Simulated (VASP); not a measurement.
# RePd2 (I4/mmm) in VASP: a series of runs

Runs on RePd2. Level: PBE. Tasks: single point.

Everything below comes from runs of VASP 6.6.1. Logs are shortened: lines on timing, memory, paths and dates and some standing lists are left out, and cuts for length are marked.

## 1. The cell of the first run

Symmetry: I4/mmm, No. 139, tetragonal system. Conventional cell: a = 3.230 Å, b = 3.230 Å, c = 7.924 Å, α = 90.00°, β = 90.00°, γ = 90.00°. Within 3.5 Å of Re (site symmetry 4/mmm) lie 10 Pd at 2.63 to 2.65 Å and 4 Re at 3.23 Å. Within 3.4 Å of Pd (site symmetry 4mm) lie 9 Pd at 2.61 to 3.23 Å and 5 Re at 2.63 to 2.65 Å.

## 2. Single point, PBE

Input file INCAR:

```
SYSTEM = RePd2
ALGO     = Normal         ! electronic algorithm
EDIFF    = 1E-7           ! SCF threshold, eV
ENCUT    = 520            ! plane-wave cutoff, eV
GGA      = PE             ! functional
ISIF     = 2              ! what is computed and relaxed
ISMEAR   = 0              ! smearing method
LASPH    = .TRUE.         ! aspherical terms in the spheres
LCHARG   = .FALSE.        ! write CHGCAR
LREAL    = .FALSE.        ! projectors in reciprocal space
LWAVE    = .FALSE.        ! write WAVECAR
NBANDS   = 20             ! bands
NELM     = 60             ! most SCF steps
PREC     = Accurate       ! precision mode
SIGMA    = 0.1            ! smearing width, eV
```

Input file KPOINTS:

```
k-points
0
G
  8 8 8
  0 0 0
```

Input file POSCAR:

```
RePd2
1.0
   -1.6150099466      1.6150099466      3.9618212752
    1.6150099466     -1.6150099466      3.9618212752
    1.6150099466      1.6150099466     -3.9618212752
Re Pd
1 2
Direct
    0.0000000000      0.0000000000      0.0000000000
    0.6650000000      0.6650000000      0.0000000000
    0.3350000000      0.3350000000      0.0000000000
```

Potentials or basis: VASP PAW PBE potentials, release 64 (Re, Pd).

Started as:

```
cat potpaw_PBE.64/Re/POTCAR potpaw_PBE.64/Pd/POTCAR > POTCAR
mpirun -np 1 vasp_std > vasp.out
```

OUTCAR:

```text
SYSTEM = RePd2
   EDIFF = 1E-7
   ENCUT = 520
   GGA = PE
   ISIF = 2
   ISMEAR = 0
   LASPH = .TRUE.
   LREAL = .FALSE.
   NELM = 60
   PREC = Accurate

 ion  position               nearest neighbor table
   1  0.000  0.000  0.000-   2 2.63   2 2.63   2 2.63   3 2.63   3 2.63   3 2.63   2 2.63   3 2.63
                             2 2.65   3 2.65
   2  0.665  0.665  0.000-   3 2.61   1 2.63   1 2.63   1 2.63   1 2.63   3 2.65   3 2.65   3 2.65
                             3 2.65   1 2.65
   3  0.335  0.335  0.000-   2 2.61   1 2.63   1 2.63   1 2.63   1 2.63   2 2.65   2 2.65   2 2.65
                             2 2.65   1 2.65

  LATTYP: Found a body centered tetragonal cell.
 ALAT       =     3.2300198932
 C/A-ratio  =     2.4531250000

  Lattice vectors:

 A1 = (  -1.6150099466,   1.6150099466,   3.9618212752)
 A2 = (   1.6150099466,  -1.6150099466,   3.9618212752)
 A3 = (   1.6150099466,   1.6150099466,  -3.9618212752)

Analysis of symmetry for initial positions (statically):
=====================================================================
 Subroutine PRICEL returns:
 Original cell was already a primitive cell.

 Routine SETGRP: Setting up the symmetry group for a
 body centered tetragonal supercell.

 Subroutine GETGRP returns: Found 16 space group operations
 (whereof 16 operations were pure point group operations)
 out of a pool of 16 trial point group operations.

The static configuration has the point symmetry D_4h.

Analysis of symmetry for dynamics (positions and initial velocities):
=====================================================================
 Subroutine PRICEL returns:
 Original cell was already a primitive cell.

 Routine SETGRP: Setting up the symmetry group for a
 body centered tetragonal supercell.

 Subroutine GETGRP returns: Found 16 space group operations
 (whereof 16 operations were pure point group operations)
 out of a pool of 16 trial point group operations.

The dynamic configuration has the point symmetry D_4h.

 Subroutine INISYM returns: Found 16 space group operations
 (whereof 16 operations are pure point group operations),
 and found     1 'primitive' translations

----------------------------------------------------------------------------------------

                                     Primitive cell

  volume of cell :      41.3338
[... 87 lines left out ...]
   LSORBIT =      F    spin-orbit coupling
   LASPH  =      T    aspherical Exc in radial PAW
   ENCUT  =  520.0 eV  38.22 Ry    6.18 a.u.   8.50  8.50  8.50*2*pi/ulx,y,z
   NELM   =     60;   NELMIN=  2; NELMDL= -5     # of ELM steps
   EDIFF  = 0.1E-06   stopping-criterion for ELM
   LREAL  =      F    real-space projection
   EDIFFG = 0.1E-05   stopping-criterion for IOM
   NSW    =      0    number of steps for IOM
   IBRION =     -1    ionic relax: 0-MD 1-quasi-New 2-CG
   NFREE  =      0    steps in history (QN), initial steepest desc. (CG)
   ISIF   =      2    stress and relaxation
   ISYM   =      2    0-nonsym 1-usesym 2-fastsym
   POTIM  = 0.5000    time-step for ionic-motion
   TEBEG  =    0.0;   TEEND  =   0.0 temperature during run
   PSTRESS=    0.0 pullay stress
   NELECT =      27.0000    total number of electrons
   NUPDOWN=      -1.0000    fix difference up-down
   EMIN   =  10.00;   EMAX   =-10.00  energy-range for DOS
   EFERMI =   0.00;   METHOD = LEGACY
   ISMEAR =     0;   SIGMA  =   0.10  broadening in eV -4-tet -1-fermi 0-gaus
   EFERMI_NEDOS =   21; number of points for ismear=-14 and -15
   IALGO  =     38    algorithm
   IMIX   =      4    mixing-type and parameters
     AMIX     =   0.40;   BMIX     =  1.00
     AMIX_MAG =   1.60;   BMIX_MAG =  1.00
  volume/ion in A,a.u.               =      13.78        92.98
  Fermi-wavevector in a.u.,A,eV,Ry     =   1.420456  2.684272 27.452395  2.017694
  Thomas-Fermi vector in A             =   2.541369
   LORBIT       =      0    0 simple, 1 ext, 2 COOP (PROOUT), +10 PAW based schemes
   GGA     = PE    functional components
   LHFCALC =     F    Hartree Fock is set to
   AEXX    =    0.0000 exact exchange contribution
   IVDW    =     0    specifies the selected vdW correction
   LEPSILON=     F    determine dielectric tensor
   LRPA    =     F    only Hartree local field effects (RPA)
 non-spin polarized calculation
 Gauss-broadening in eV      SIGMA  =   0.10
  energy-cutoff  :      520.00
  volume of cell :       41.33
 maximum number of plane-waves:      1138
 NGX is ok and might be reduce to    36

 number of electron      27.0000000 magnetization

 Free energy of the ion-electron system (eV)
  ---------------------------------------------------
  ext. energy  EPLUGINS =         0.00000000
  ---------------------------------------------------
  free energy    TOTEN  =       -21.63076307 eV

  energy without entropy =      -21.61841356  energy(sigma->0) =      -21.62458831

 E-fermi :  10.9894     XC(G=0): -13.8159

 val. band max:       10.9806703577   @ k =   0.1250   0.1250   0.0000
 cond. band min:      10.9910653629   @ k =  -0.2500  -0.3750   0.2500
 fundamental gap:      0.0103950052
 Fermi energy:        10.9893883812

 k-point     1 :       0.0000    0.0000    0.0000
  band No.  band energies     occupation
      1       1.6436      2.00000
      2       5.4196      2.00000
      3       5.5421      2.00000
      4       5.9700      2.00000
      5       5.9890      2.00000
      6       6.1476      2.00000
[... 541 lines left out ...]
     19      20.3927      0.00000
     20      20.8487      0.00000

 [... further k-points ...]

------------------------ aborting loop because EDIFF is reached ----------------------------------------

  FORCE on cell =-STRESS in cart. coord.  units (eV):
  Direction    XX          YY          ZZ          XY          YZ          ZX
  --------------------------------------------------------------------------------------
  -------------------------------------------------------------------------------------
  Total        6.0117235      6.0117235      9.0381856      0.0000000      0.0000000      0.0000000
  in kB      233.0259595    233.0259595    350.3374512      0.0000000      0.0000000      0.0000000
  external PRESSURE =     272.1297901 kB  Pullay stress =       0.0000000 kB

 VOLUME and BASIS-vectors are now :
 -----------------------------------------------------------------------------
  energy-cutoff  :      520.00
  volume of cell :       41.33
      direct lattice vectors                 reciprocal lattice vectors
    -1.615009947  1.615009947  3.961821275     0.000000000  0.309595616  0.126204583
     1.615009947 -1.615009947  3.961821275     0.309595616  0.000000000  0.126204583
     1.615009947  1.615009947 -3.961821275     0.309595616  0.309595616  0.000000000

 POSITION                                       TOTAL-FORCE (eV/Angst)
 -----------------------------------------------------------------------------------
      0.00000      0.00000      0.00000        -0.000000     -0.000000     -0.000000
      0.00000      0.00000      5.26922         0.000000      0.000000      0.667319
      0.00000      0.00000      2.65442        -0.000000     -0.000000     -0.667319
 -----------------------------------------------------------------------------------
    total drift:                               -0.000000     -0.000000      0.000000

  FREE ENERGIE OF THE ION-ELECTRON SYSTEM (eV)
  ---------------------------------------------------
  free  energy   TOTEN  =       -21.6307630681 eV

  energy  without entropy=      -21.6184135567  energy(sigma->0) =      -21.62458831
```

OSZICAR:

```text
N       E                     dE             d eps       ncg     rms          rms(c)
DAV:   1     0.134246092825E+03    0.13425E+03   -0.13661E+04  3792   0.148E+03
DAV:   2    -0.204141079832E+02   -0.15466E+03   -0.14629E+03  3704   0.372E+02
DAV:   3    -0.232307687710E+02   -0.28167E+01   -0.28019E+01  3640   0.587E+01
DAV:   4    -0.232459095779E+02   -0.15141E-01   -0.15132E-01  3124   0.300E+00
DAV:   5    -0.232466984683E+02   -0.78889E-03   -0.78882E-03  3540   0.640E-01    0.304E+01
DAV:   6    -0.218867182312E+02    0.13600E+01   -0.20626E+00  3808   0.292E+01    0.111E+01
DAV:   7    -0.216751355548E+02    0.21158E+00   -0.67334E-01  3564   0.796E+00    0.336E+00
DAV:   8    -0.216422463100E+02    0.32889E-01   -0.12801E-01  4060   0.844E+00    0.165E+00
DAV:   9    -0.216309551935E+02    0.11291E-01   -0.18855E-02  3784   0.337E+00    0.113E-01
DAV:  10    -0.216307540310E+02    0.20116E-03   -0.17666E-03  3704   0.549E-01    0.847E-02
DAV:  11    -0.216307610324E+02   -0.70014E-05   -0.83813E-05  3480   0.721E-02    0.217E-02
DAV:  12    -0.216307630308E+02   -0.19984E-05   -0.10929E-05  3740   0.387E-02    0.119E-02
DAV:  13    -0.216307636580E+02   -0.62716E-06   -0.10494E-06  3544   0.160E-02    0.459E-03
DAV:  14    -0.216307631994E+02    0.45862E-06   -0.43031E-08  1716   0.533E-03    0.119E-03
DAV:  15    -0.216307630648E+02    0.13453E-06   -0.29273E-08  1512   0.290E-03    0.567E-04
DAV:  16    -0.216307630681E+02   -0.32419E-08   -0.92512E-09  1524   0.306E-03
   1 F= -.21630763E+02 E0= -.21624588E+02  d E =-.123495E-01
```

Run time: 85 s. Hardware: 1 thread of Intel Xeon Platinum 8259CL at 2.50GHz (Skylake/Cascade Lake), shared host; peak memory 0.23 GiB.

What came out:

| Quantity | Value |
| --- | --- |
| Free energy | -21.6308 eV |
| Pressure | 27.2 GPa |
| Largest force | 0.667 eV/Å |
| Band gap on the k mesh | zero (an odd number of electrons rules out a gap without spin polarisation) |

Forces on the atoms (eV/Å):
```
Re   0.000  0.000  0.000
Pd   0.000  0.000  0.667
Pd   0.000  0.000 -0.667
```

Caveat: the stress differs along the axes, from 23 to 35 GPa; spin-orbit coupling is left out, which moves the levels of the heavy elements.

## 3. Single point, PBE

This run uses another cell than the first one, of 15.04 Å³/atom.

Input file INCAR:

```
SYSTEM = RePd2
PREC = Accurate
ENCUT = 520
EDIFF = 1E-7
ISMEAR = 0
SIGMA = 0.1
LREAL = .False.
LASPH = .True.
NELM = 80
ALGO = Fast
ISIF = 2
LWAVE = .False.
LCHARG = .False.
GGA = PE
NBANDS = 20
```

Input file KPOINTS:

```
regular mesh
0
Gamma
  8 8 8
  0 0 0
```

Input file POSCAR:

```
RePd2
1.0
   -1.6491704560      1.6491704560      4.1486693236
    1.6491704560     -1.6491704560      4.1486693236
    1.6491704560      1.6491704560     -4.1486693236
Re Pd
1 2
Direct
    0.0000000000      0.0000000000      0.0000000000
    0.6668275555      0.6668275555      0.0000000000
    0.3331724445      0.3331724445      0.0000000000
```

Potentials or basis: VASP PAW PBE potentials, release 64 (Re, Pd).

Started as:

```
cat potpaw_PBE.64/Re/POTCAR potpaw_PBE.64/Pd/POTCAR > POTCAR
mpirun -np 1 vasp_std > vasp.out
```

Run time: 1.8 min. Hardware: 1 thread of Intel Xeon Platinum 8259CL at 2.50GHz (Skylake/Cascade Lake), shared host; peak memory 0.24 GiB.

The run converged. Its results:

* Free energy: -21.9525 eV
* Pressure: -0.6 GPa
* Largest force: 0.037 eV/Å
* Band gap on the k mesh: zero (an odd number of electrons rules out a gap without spin polarisation)

Forces in eV/Å, atoms in the order of the input:
```
Re   0.000  0.000  0.000
Pd   0.000  0.000 -0.037
Pd   0.000  0.000  0.037
```

Stress tensor (GPa, compression positive):
```
-0.69  0.00  0.00
 0.00 -0.69  0.00
 0.00  0.00 -0.36
```

Levels at points of the mesh, in eV from the Fermi level:
```csv
k point,band 9,band 10,band 11,band 12,band 13,band 14,band 15,band 16,band 17,band 18
"(0.00, 0.00, 0.00)",-3.09,-3.09,-2.31,-1.61,-1.05,-1.05,-0.16,0.98,4.93,6.41
"(0.50, 0.00, 0.00)",-2.40,-1.73,-1.53,-0.66,-0.44,0.45,0.83,1.07,1.37,1.79
"(0.50, 0.50, 0.00)",-2.57,-2.04,-1.96,-1.87,-0.24,0.21,0.95,1.26,5.56,5.67
"(0.50, 0.50, 0.50)",-3.20,-2.84,-2.54,-1.22,-1.06,0.91,0.91,1.05,1.52,6.54
```

Caveat: spin-orbit coupling is left out, which moves the levels of the heavy elements.

The gap in the log of VASP goes by the Fermi energy; the results here count the filled bands.